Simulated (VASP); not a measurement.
Here is a VASP 6.6.1 calculation.

File POSCAR:

```
IrO2
1.0
    4.5317400807      0.0000000000      0.0000000000
    0.0000000000      4.5317400807      0.0000000000
    0.0000000000      0.0000000000      3.1927856697
Ir O
2 4
Direct
    0.0000000000      0.0000000000      0.0000000000
    0.5000000000      0.5000000000      0.5000000000
    0.3085676832      0.3085676832      0.0000000000
    0.1914323168      0.8085676832      0.5000000000
    0.6914323168      0.6914323168      0.0000000000
    0.8085676832      0.1914323168      0.5000000000
```

INCAR.step1

```
SYSTEM = IrO2
  ALGO = Normal
  EDIFF = 1E-5
  EDIFFG = -0.005
  ENCUT = 660
  GGA = PE
  GGA_COMPAT = .FALSE.
  IBRION = 2
  ISIF = 3
  ISMEAR = 0
  KPAR = 4
  LASPH = .TRUE.
  LCHARG = .FALSE.
  LREAL = .FALSE.
  LWAVE = .TRUE.
  NELM = 120
  NELMIN = 4
  NSW = 100
  PREC = Accurate
  SIGMA = 0.1
```

Contents of INCAR.step2:

```
SYSTEM = IrO2
  ALGO = Normal
  EDIFF = 1E-7
  EDIFFG = -0.01
  ENCUT = 660
  GGA_COMPAT = .FALSE.
  IBRION = 2
  ISIF = 4
  ISMEAR = 0
  ISTART = 1
  KPAR = 4
  LASPH = .TRUE.
  LCHARG = .FALSE.
  LMIXTAU = .TRUE.
  LREAL = .FALSE.
  LWAVE = .FALSE.
  METAGGA = R2SCAN
  NELM = 120
  NELMIN = 4
  NSW = 50
  PREC = Accurate
  SIGMA = 0.1
```

KPOINTS

```
k-points
0
G
  8 8 12
  0 0 0
```

Potentials or basis: VASP PAW PBE potentials, release 64 (Ir, O).

Command:

```console
$ cat potpaw_PBE.64/Ir/POTCAR potpaw_PBE.64/O/POTCAR > POTCAR
$ cp INCAR.step1 INCAR
$ mpirun -np 4 vasp_std > vasp.out
$ cp INCAR.step2 INCAR
$ mpirun -np 4 vasp_std > vasp.out
```

Task: What does it give for the band gap on the k mesh?

Result: Zero (bands 21 and 22 overlap by 1.32 eV).

Final structure:
```cif
data_structure
_symmetry_space_group_name_H-M 'P 1'
_symmetry_Int_Tables_number 1
_cell_length_a 4.5362
_cell_length_b 4.5362
_cell_length_c 3.1865
_cell_angle_alpha 90.000
_cell_angle_beta 90.000
_cell_angle_gamma 90.000
_cell_volume 65.57
loop_
_atom_site_label
_atom_site_type_symbol
_atom_site_fract_x
_atom_site_fract_y
_atom_site_fract_z
_atom_site_occupancy
Ir1 Ir 0.00000 0.00000 0.00000 1
Ir2 Ir 0.50000 0.50000 0.50000 1
O1 O 0.30854 0.30854 0.00000 1
O2 O 0.19146 0.80854 0.50000 1
O3 O 0.69146 0.69146 0.00000 1
O4 O 0.80854 0.19146 0.50000 1
```

Caveat: spin-orbit coupling is left out, which moves the levels of the heavy elements.

The r2SCAN cell relaxation behind this (6 atoms in its input) took 19 min of wall time on 4 MPI ranks of virtual AMD Turin. The host was shared, so the time is rough.
